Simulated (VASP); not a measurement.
Input of a VASP 6.6.1 run:

Contents of INCAR:

```
PREC = Accurate
ENCUT = 520
EDIFF = 1E-6
ISMEAR = -1
SIGMA = 0.01
LREAL = False
LASPH = True
NELM = 120
ALGO = Normal
ISIF = 2
LWAVE = False
LCHARG = False
GGA = PE
NBANDS = 84
NELECT = 134.0
GGA_COMPAT = False
```

Contents of KPOINTS:

```
Automatic mesh
0
Gamma
  1 1 1
```

File POSCAR:

```
TaSi10N16
1.0
    7.6633883300      0.0000000000      0.0000000000
   -3.8316941700      6.6366889800      0.0000000000
    0.0000000000      0.0000000000      5.8522780000
Si Ta N
10 1 16
Direct
    0.2287977424      0.8155833453      0.3645177143
    0.8169948229      0.5889320732      0.1266990392
    0.1726646240      0.4027158735      0.3722126666
    0.5944844014      0.7739594270      0.3756364616
    0.7606263322      0.1883354793      0.1266534160
    0.2288085109      0.8154694331      0.8888955719
    0.8341727909      0.6044574353      0.6266993810
    0.1726678432      0.4026129608      0.8808913384
    0.5945305893      0.7739437565      0.8777002733
    0.7792613596      0.1829053619      0.6266752878
    0.3969344577      0.2255234507     -0.3734492791
    0.3355892280      0.6598758829      0.3821048829
    0.6740024651      0.3441594155      0.1268905886
    0.9650195438      0.6814370861      0.3751265746
    0.3064923227      0.9391048788      0.1266746043
    0.6774212657      0.7183976851      0.1266918626
    0.3067000800      0.2863531809      0.3682953886
    0.0266807817      0.3393937861      0.1265484996
    0.7086626957      0.0376623043      0.3789683265
    0.3356544576      0.6597928595      0.8711956267
    0.6941114417      0.3486132930      0.6268717925
    0.9650523121      0.6814509485      0.8782723582
    0.2898104449      0.9334017337      0.6267197150
    0.6720824732      0.7068904410      0.6266687946
    0.3066234499      0.2861579028      0.8848610746
    0.0340038798      0.3430477165      0.6265760102
    0.7086960944      0.0376573320      0.8743588394
```

Potentials or basis: VASP PAW PBE potentials, release 64 (Si, Ta_pv, N).

The run is started by

```console
$ cat potpaw_PBE.64/Si/POTCAR potpaw_PBE.64/Ta_pv/POTCAR potpaw_PBE.64/N/POTCAR > POTCAR
$ mpirun -np 1 vasp_gam > vasp.out
```

Question: Predict the largest force.

Answer: 0.193 eV/Å.

Forces on the atoms (eV/Å):
```
Si  -0.012 -0.010  0.027
Si  -0.006  0.041  0.002
Si  -0.029  0.009 -0.002
Si   0.013  0.003  0.007
Si   0.013 -0.025  0.003
Si  -0.013  0.001 -0.029
Si  -0.005  0.002  0.001
Si  -0.029  0.012  0.007
Si   0.014  0.006 -0.005
Si  -0.014  0.002 -0.002
Ta   0.134 -0.060  0.001
N   -0.019  0.003 -0.005
N   -0.006  0.002 -0.003
N    0.022  0.012  0.000
N    0.003 -0.016  0.000
N   -0.001 -0.008 -0.003
N   -0.094  0.039 -0.162
N    0.023  0.002  0.001
N   -0.001  0.000  0.001
N   -0.029  0.004  0.006
N    0.083  0.045 -0.003
N    0.017  0.006  0.000
N    0.008 -0.119 -0.003
N   -0.003  0.012 -0.001
N   -0.094  0.042  0.164
N    0.027 -0.003 -0.001
N   -0.002 -0.001  0.000
```

Caveat: the k points lie up to 1.07 Å⁻¹ apart; the cell carries a net charge on a neutralising background, which shifts energy and pressure.

Time and hardware: the PBE single point behind this (27 atoms in its input) took 22 s of wall time on one MPI rank of AMD EPYC 9R45 (Zen 5). The host was shared with other jobs.
